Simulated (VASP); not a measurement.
# PbO (F-43m) in VASP: further runs

The runs below take PbO through single point, with PBE, LDA, r2SCAN.

Everything below comes from runs of VASP 6.6.1. Logs are shortened: lines on timing, memory, paths and dates and some standing lists are left out, and cuts for length are marked.

**1. The cell of the first run**

The structure is cubic, space group F-43m (No. 216). The conventional cell has a = 5.598 Å, b = 5.598 Å, c = 5.598 Å, α = 90.00°, β = 90.00°, γ = 90.00°. Pb (site symmetry -43m) has 4 O at 2.42 Å within 3.2 Å. O (site symmetry -43m) has 4 Pb at 2.42 Å within 3.2 Å.

**2. Single point, PBE**

Contents of INCAR:

```
SYSTEM = PbO
ALGO     = Normal         ! electronic algorithm
EDIFF    = 1E-6           ! SCF threshold, eV
ENCUT    = 600            ! plane-wave cutoff, eV
GGA      = PE             ! functional
GGA_COMPAT= .False.      
ISIF     = 2              ! what is computed and relaxed
ISMEAR   = 0              ! smearing method
LASPH    = .True.         ! aspherical terms in the spheres
LCHARG   = .False.        ! write CHGCAR
LREAL    = .False.        ! projectors in reciprocal space
LWAVE    = .False.        ! write WAVECAR
NBANDS   = 17             ! bands
NELM     = 120            ! most SCF steps
PREC     = Accurate       ! precision mode
SIGMA    = 0.01           ! smearing width, eV
```

Contents of KPOINTS:

```
k-points
0
Gamma
  2 2 2
  0 0 0
```

Contents of POSCAR:

```
PbO
1.0
    0.0000000000      2.7987768025      2.7987768025
    2.7987768025      0.0000000000      2.7987768025
    2.7987768025      2.7987768025      0.0000000000
Pb O
1 1
Direct
    0.0000000000      0.0000000000      0.0000000000
    0.2500000000      0.2500000000      0.2500000000
```

Potentials or basis: VASP PAW PBE potentials, release 64 (Pb_d, O).

Launch:

```
$ cat potpaw_PBE.64/Pb_d/POTCAR potpaw_PBE.64/O/POTCAR > POTCAR
$ mpirun -np 1 vasp_std > vasp.out
```

OUTCAR:

```text
SYSTEM = PbO
   EDIFF = 1E-6
   ENCUT = 600
   GGA = PE
   ISIF = 2
   ISMEAR = 0
   LASPH = .True.
   LREAL = .False.
   NELM = 120
   PREC = Accurate

 ion  position               nearest neighbor table
   1  0.000  0.000  0.000-   2 2.42   2 2.42   2 2.42   2 2.42
   2  0.250  0.250  0.250-   1 2.42   1 2.42   1 2.42   1 2.42

  LATTYP: Found a face centered cubic cell.
 ALAT       =     5.5975536050

  Lattice vectors:

 A1 = (   0.0000000000,   2.7987768025,   2.7987768025)
 A2 = (   2.7987768025,   0.0000000000,   2.7987768025)
 A3 = (   2.7987768025,   2.7987768025,   0.0000000000)

Analysis of symmetry for initial positions (statically):
=====================================================================
 Subroutine PRICEL returns:
 Original cell was already a primitive cell.

 Routine SETGRP: Setting up the symmetry group for a
 face centered cubic supercell.

 Subroutine GETGRP returns: Found 24 space group operations
 (whereof 24 operations were pure point group operations)
 out of a pool of 48 trial point group operations.

The static configuration has the point symmetry T_d .

Analysis of symmetry for dynamics (positions and initial velocities):
=====================================================================
 Subroutine PRICEL returns:
 Original cell was already a primitive cell.

 Routine SETGRP: Setting up the symmetry group for a
 face centered cubic supercell.

 Subroutine GETGRP returns: Found 24 space group operations
 (whereof 24 operations were pure point group operations)
 out of a pool of 48 trial point group operations.

The dynamic configuration has the point symmetry T_d .

 Subroutine INISYM returns: Found 24 space group operations
 (whereof 24 operations are pure point group operations),
 and found     1 'primitive' translations

----------------------------------------------------------------------------------------

                                     Primitive cell

  volume of cell :      43.8465

  direct lattice vectors                    reciprocal lattice vectors
     0.000000000  2.798776802  2.798776802    -0.178649473  0.178649473  0.178649473
     2.798776802  0.000000000  2.798776802     0.178649473 -0.178649473  0.178649473
     2.798776802  2.798776802  0.000000000     0.178649473  0.178649473 -0.178649473

  length of vectors
     3.958068112  3.958068112  3.958068112     0.309429963  0.309429963  0.309429963

  position of ions in fractional coordinates (direct lattice)
     0.000000000  0.000000000  0.000000000
     0.250000000  0.250000000  0.250000000

  ion indices of the primitive-cell ions
   primitive index   ion index
                 1           1
                 2           2

----------------------------------------------------------------------------------------

 KPOINTS: k-points

Automatic generation of k-mesh.
 Grid dimensions read from file:
 generate k-points for:    2    2    2

 Generating k-lattice:

  Cartesian coordinates                     Fractional coordinates (reciprocal lattice)
    -0.089324736  0.089324736  0.089324736     0.500000000  0.000000000  0.000000000
     0.089324736 -0.089324736  0.089324736     0.000000000  0.500000000  0.000000000
     0.089324736  0.089324736 -0.089324736     0.000000000  0.000000000  0.500000000

  Length of vectors
     0.154714982  0.154714982  0.154714982

  Shift w.r.t. Gamma in fractional coordinates (k-lattice)
     0.000000000  0.000000000  0.000000000

 Subroutine IBZKPT returns following result:
 ===========================================

 Found      3 irreducible k-points:

 Following reciprocal coordinates:
            Coordinates               Weight
  0.000000  0.000000  0.000000      1.000000
  0.500000  0.000000  0.000000      4.000000
  0.500000  0.500000  0.000000      3.000000
   k-points           NKPTS =      3   k-points in BZ     NKDIM =      3   number of bands    NBANDS=     17
   number of dos      NEDOS =    301   number of ions     NIONS =      2
   total plane-waves  NPLWV =  32768
   dimension x,y,z NGX =    32 NGY =   32 NGZ =   32
   dimension x,y,z NGXF=    64 NGYF=   64 NGZF=   64
   ions per type =               1   1
   NGX,Y,Z   is equivalent  to a cutoff of  13.44, 13.44, 13.44 a.u.
   NGXF,Y,Z  is equivalent  to a cutoff of  26.88, 26.88, 26.88 a.u.
 SYSTEM =  PbO
   PREC   = accura    normal or accurate (medium, high low for compatibility)
   ISTART =      0    job   : 0-new  1-cont  2-samecut
   ICHARG =      2    charge: 1-file 2-atom 10-const
   ISPIN  =      1    spin polarized calculation?
   LNONCOLLINEAR =      F non collinear calculations
   LSORBIT =      F    spin-orbit coupling
   LASPH  =      T    aspherical Exc in radial PAW
   ENCUT  =  600.0 eV  44.10 Ry    6.64 a.u.   7.91  7.91  7.91*2*pi/ulx,y,z
   NELM   =    120;   NELMIN=  2; NELMDL= -5     # of ELM steps
   EDIFF  = 0.1E-05   stopping-criterion for ELM
   LREAL  =      F    real-space projection
   EDIFFG = 0.1E-04   stopping-criterion for IOM
   NSW    =      0    number of steps for IOM
   IBRION =     -1    ionic relax: 0-MD 1-quasi-New 2-CG
   NFREE  =      0    steps in history (QN), initial steepest desc. (CG)
   ISIF   =      2    stress and relaxation
   ISYM   =      2    0-nonsym 1-usesym 2-fastsym
   POTIM  = 0.5000    time-step for ionic-motion
   TEBEG  =    0.0;   TEEND  =   0.0 temperature during run
   PSTRESS=    0.0 pullay stress
   NELECT =      20.0000    total number of electrons
   NUPDOWN=      -1.0000    fix difference up-down
   EMIN   =  10.00;   EMAX   =-10.00  energy-range for DOS
   EFERMI =   0.00;   METHOD = LEGACY
   ISMEAR =     0;   SIGMA  =   0.01  broadening in eV -4-tet -1-fermi 0-gaus
   EFERMI_NEDOS =   21; number of points for ismear=-14 and -15
   IALGO  =     38    algorithm
   IMIX   =      4    mixing-type and parameters
     AMIX     =   0.40;   BMIX     =  1.00
     AMIX_MAG =   1.60;   BMIX_MAG =  1.00
  volume/ion in A,a.u.               =      21.92       147.95
  Fermi-wavevector in a.u.,A,eV,Ry     =   1.260201  2.381435 21.607509  1.588107
  Thomas-Fermi vector in A             =   2.393723
   LORBIT       =      0    0 simple, 1 ext, 2 COOP (PROOUT), +10 PAW based schemes
   GGA     = PE    functional components
   LHFCALC =     F    Hartree Fock is set to
   AEXX    =    0.0000 exact exchange contribution
   IVDW    =     0    specifies the selected vdW correction
   LEPSILON=     F    determine dielectric tensor
   LRPA    =     F    only Hartree local field effects (RPA)
 non-spin polarized calculation
 Gauss-broadening in eV      SIGMA  =   0.01
  energy-cutoff  :      600.00
  volume of cell :       43.85
 maximum number of plane-waves:      1476
 NGX is ok and might be reduce to    32
   NGX = 15   NGY = 15   NGZ = 15

 number of electron      20.0000002 magnetization

 Free energy of the ion-electron system (eV)
  ---------------------------------------------------
  ext. energy  EPLUGINS =         0.00000000
  ---------------------------------------------------
  free energy    TOTEN  =       -10.33642636 eV

  energy without entropy =      -10.33642636  energy(sigma->0) =      -10.33642636

 E-fermi :   4.5850     XC(G=0):  -9.3211

 val. band max:        4.5189884957   @ k =   0.5000   0.5000   0.0000
 cond. band min:       5.1835041429   @ k =   0.5000   0.5000   0.0000
 fundamental gap:      0.6645156472
 Fermi energy:         4.5849897486

 k-point     1 :       0.0000    0.0000    0.0000
  band No.  band energies     occupation
      1     -12.9766      2.00000
      2     -11.6543      2.00000
      3     -11.6543      2.00000
      4     -11.6543      2.00000
      5     -11.5523      2.00000
      6     -11.5523      2.00000
[... 9 lines left out ...]
     16      16.8516      0.00000
     17      16.8516      0.00000

 k-point     2 :       0.5000    0.0000    0.0000
  band No.  band energies     occupation
      1     -13.1082      2.00000
      2     -11.6260      2.00000
      3     -11.6260      2.00000
      4     -11.5136      2.00000
      5     -11.5136      2.00000
      6     -10.9360      2.00000
[... 9 lines left out ...]
     16      16.5706      0.00000
     17      17.3975      0.00000

 k-point     3 :       0.5000    0.5000    0.0000
  band No.  band energies     occupation
      1     -13.1401      2.00000
      2     -11.6202      2.00000
      3     -11.5179      2.00000
      4     -11.5179      2.00000
      5     -11.5083      2.00000
      6     -10.8033      2.00000
[... 9 lines left out ...]
     16      20.3094      0.00000
     17      20.9958      0.00000

------------------------ aborting loop because EDIFF is reached ----------------------------------------

  FORCE on cell =-STRESS in cart. coord.  units (eV):
  Direction    XX          YY          ZZ          XY          YZ          ZX
  --------------------------------------------------------------------------------------
  -------------------------------------------------------------------------------------
  Total        0.9665558      0.9665558      0.9665558      0.0000000      0.0000000      0.0000000
  in kB       35.3185371     35.3185371     35.3185371      0.0000000      0.0000000      0.0000000
  external PRESSURE =      35.3185371 kB  Pullay stress =       0.0000000 kB

 VOLUME and BASIS-vectors are now :
 -----------------------------------------------------------------------------
  energy-cutoff  :      600.00
  volume of cell :       43.85
      direct lattice vectors                 reciprocal lattice vectors
     0.000000000  2.798776802  2.798776802    -0.178649473  0.178649473  0.178649473
     2.798776802  0.000000000  2.798776802     0.178649473 -0.178649473  0.178649473
     2.798776802  2.798776802  0.000000000     0.178649473  0.178649473 -0.178649473

 POSITION                                       TOTAL-FORCE (eV/Angst)
 -----------------------------------------------------------------------------------
      0.00000      0.00000      0.00000         0.000000      0.000000      0.000000
      1.39939      1.39939      1.39939        -0.000000     -0.000000     -0.000000
 -----------------------------------------------------------------------------------
    total drift:                                0.000000      0.000000      0.000000

  FREE ENERGIE OF THE ION-ELECTRON SYSTEM (eV)
  ---------------------------------------------------
  free  energy   TOTEN  =       -10.3364263570 eV

  energy  without entropy=      -10.3364263570  energy(sigma->0) =      -10.33642636
```

Run time: 13 s. Hardware: 1 thread of Intel Xeon Platinum 8375C at 2.90GHz (Ice Lake), shared host; peak memory 0.17 GiB.

What came out:

```
Free energy            : -10.3364 eV
Pressure               : 3.5 GPa
Band gap on the k mesh : 0.66 eV, direct
```

Levels at points of the mesh, in eV from the valence-band top:
```tsv
k point	band 8	band 9	band 10	band 11	band 12	band 13
(0.00, 0.00, 0.00)	-2.10	-2.10	-2.10	5.46	5.46	5.46
(0.50, 0.00, 0.00)	-2.57	-2.57	-2.04	2.62	5.67	5.67
(0.50, 0.50, 0.00)	-3.34	-3.34	0.00	0.66	6.06	6.06
```

Caveat: the k points lie up to 0.97 Å⁻¹ apart; spin-orbit coupling is left out, which moves the levels of the heavy elements.

**3. Single point, LDA**

Contents of INCAR:

```
SYSTEM = PbO
  PREC = Accurate
  ENCUT = 600
  EDIFF = 1E-6
  ISMEAR = 0
  SIGMA = 0.01
  LREAL = .FALSE.
  LASPH = .TRUE.
  NELM = 120
  ALGO = Normal
  ISIF = 2
  LWAVE = .FALSE.
  LCHARG = .TRUE.
  GGA = CA
  LELF = .TRUE.
  LVHAR = .TRUE.
  NBANDS = 17
  GGA_COMPAT = .FALSE.
```

Contents of KPOINTS:

```
Automatic mesh
0
G
  4 4 4
  0 0 0
```

POSCAR is that of step 2.

Potentials or basis: VASP PAW LDA potentials, release 64 (Pb_d, O).

Launch:

```
$ cat potpaw_LDA.64/Pb_d/POTCAR potpaw_LDA.64/O/POTCAR > POTCAR
$ mpirun -np 1 vasp_std > vasp.out
```

Run time: 11 s. Hardware: 1 thread of Intel Xeon Platinum 8375C at 2.90GHz (Ice Lake), shared host; peak memory 0.15 GiB.

It converged, with:

```
Free energy            : -11.6433 eV
Pressure               : -3.1 GPa
Band gap on the k mesh : 0.33 eV, indirect (least direct gap 0.52 eV)
```

Levels at points of the mesh, in eV from the valence-band top:
```
           k point  band 8  band 9  band 10  band 11  band 12  band 13
(0.00, 0.00, 0.00)   -2.30   -2.30    -2.30     5.17     5.17     5.17
(0.50, 0.00, 0.00)   -2.78   -2.78    -2.26     2.35     5.38     5.38
(0.50, 0.50, 0.00)   -3.57   -3.57    -0.19     0.33     5.79     5.79
```

Caveat: the k points lie up to 0.49 Å⁻¹ apart; spin-orbit coupling is left out, which moves the levels of the heavy elements.

**4. Single point, r2SCAN**

POSCAR is that of step 3.

Contents of INCAR.step1:

```
  PREC = Accurate
  ENCUT = 660
  ISMEAR = 0
  SIGMA = 0.01
  LREAL = False
  LASPH = True
  NELM = 120
  NBANDS = 17
  GGA = PE
  ALGO = Normal
  EDIFF = 1E-5
  LWAVE = True
  LCHARG = False
  GGA_COMPAT = False
```

Contents of INCAR.step2:

```
  PREC = Accurate
  ENCUT = 660
  EDIFF = 1E-6
  ISMEAR = 0
  SIGMA = 0.01
  LREAL = False
  LASPH = True
  NELM = 120
  ALGO = Normal
  ISIF = 2
  LWAVE = False
  LCHARG = True
  METAGGA = R2SCAN
  LMIXTAU = True
  LELF = True
  LVHAR = True
  NBANDS = 17
  ISTART = 1
  GGA_COMPAT = False
```

Contents of KPOINTS:

```
Automatic mesh
0
Gamma
  4 4 4
```

Potentials or basis: VASP PAW PBE potentials, release 64 (Pb_d, O).

Launch:

```
$ cat potpaw_PBE.64/Pb_d/POTCAR potpaw_PBE.64/O/POTCAR > POTCAR
$ cp INCAR.step1 INCAR
$ mpirun -np 1 vasp_std > vasp.out
$ cp INCAR.step2 INCAR
$ mpirun -np 1 vasp_std > vasp.out
```

Wall time 67 s (1 thread of Intel Xeon Platinum 8375C at 2.90GHz (Ice Lake), shared host); peak memory 0.21 GiB.

The run converged. Its results:

- Free energy: -64.1711 eV
- Pressure: 0.3 GPa
- Band gap on the k mesh: 0.61 eV, indirect (least direct gap 0.79 eV)

Levels at points of the mesh, in eV from the valence-band top:
| k point | band 6 | band 7 | band 8 | band 9 | band 10 | band 11 | band 12 | band 13 | band 14 | band 15 |
| --- | --- | --- | --- | --- | --- | --- | --- | --- | --- | --- |
| (0.00, 0.00, 0.00) | -16.88 | -6.99 | -2.41 | -2.41 | -2.41 | 5.62 | 5.62 | 5.62 | 8.44 | 12.61 |
| (0.50, 0.00, 0.00) | -16.35 | -8.06 | -2.89 | -2.89 | -2.24 | 2.60 | 5.82 | 5.82 | 9.06 | 12.43 |
| (0.50, 0.50, 0.00) | -16.24 | -8.05 | -3.67 | -3.67 | -0.19 | 0.61 | 6.25 | 6.25 | 6.62 | 11.55 |

Caveat: the k points lie up to 0.49 Å⁻¹ apart; the PAW data sets were made with another functional, which shifts forces and pressure a little; spin-orbit coupling is left out, which moves the levels of the heavy elements.

**5. Single point, PBE**

Contents of INCAR:

```
ALGO = Normal
EDIFF = 1E-6
ENCUT = 600
GGA = PE
GGA_COMPAT = F
ISIF = 2
ISMEAR = 0
LASPH = T
LCHARG = F
LREAL = F
LWAVE = F
NBANDS = 17
NELM = 120
PREC = Accurate
SIGMA = 0.01
```

Contents of KPOINTS:

```
k-points
0
Gamma
  8 8 8
```

POSCAR is that of step 4.

Launch:

```
$ cat potpaw_PBE.64/Pb_d/POTCAR potpaw_PBE.64/O/POTCAR > POTCAR
$ mpirun -np 1 vasp_std > vasp.out
```

Wall time 30 s (1 thread of Intel Xeon Platinum 8375C at 2.90GHz (Ice Lake), shared host); peak memory 0.18 GiB.

Results (log left out):

| Property | Result |
| --- | --- |
| Free energy | -10.3444 eV |
| Pressure | 2.3 GPa |
| Band gap on the k mesh | 0.43 eV, indirect (least direct gap 0.61 eV) |

Levels at points of the mesh, in eV from the valence-band top:
```tsv
k point	band 6	band 7	band 8	band 9	band 10	band 11	band 12	band 13	band 14	band 15
(0.00, 0.00, 0.00)	-16.30	-6.85	-2.28	-2.28	-2.28	5.27	5.27	5.27	8.16	12.13
(0.50, 0.00, 0.00)	-15.67	-7.88	-2.75	-2.75	-2.22	2.42	5.47	5.47	8.75	11.87
(0.50, 0.50, 0.00)	-15.54	-7.87	-3.53	-3.53	-0.18	0.43	5.87	5.87	6.38	10.99
```

Caveat: spin-orbit coupling is left out, which moves the levels of the heavy elements. A hybrid or GW would open this gap; PBE tends to underestimate it.

**6. Summary**

```tsv
level	potentials or basis	k mesh	cutoff (eV)	gap on the mesh (eV)	pressure (GPa)
PBE	VASP PAW PBE potentials, release 64 (Pb_d, O)	2 × 2 × 2	600	0.66	3.5
LDA	VASP PAW LDA potentials, release 64 (Pb_d, O)	4 × 4 × 4	600	0.33	-3.1
r2SCAN	VASP PAW PBE potentials, release 64 (Pb_d, O)	4 × 4 × 4	660	0.61	0.3
PBE	VASP PAW PBE potentials, release 64 (Pb_d, O)	8 × 8 × 8	600	0.43	2.3
```

Alike in all rows: task single point; no spin polarisation; cell as given; smearing gaussian 0.01 eV.

Caveats: some runs use coarse meshes; spin-orbit coupling is left out, which moves the levels of the heavy elements; the PAW data sets were made with another functional, which shifts forces and pressure a little (some runs).

Total energies depend on the potentials used, so only differences within one code and one set of settings carry meaning.
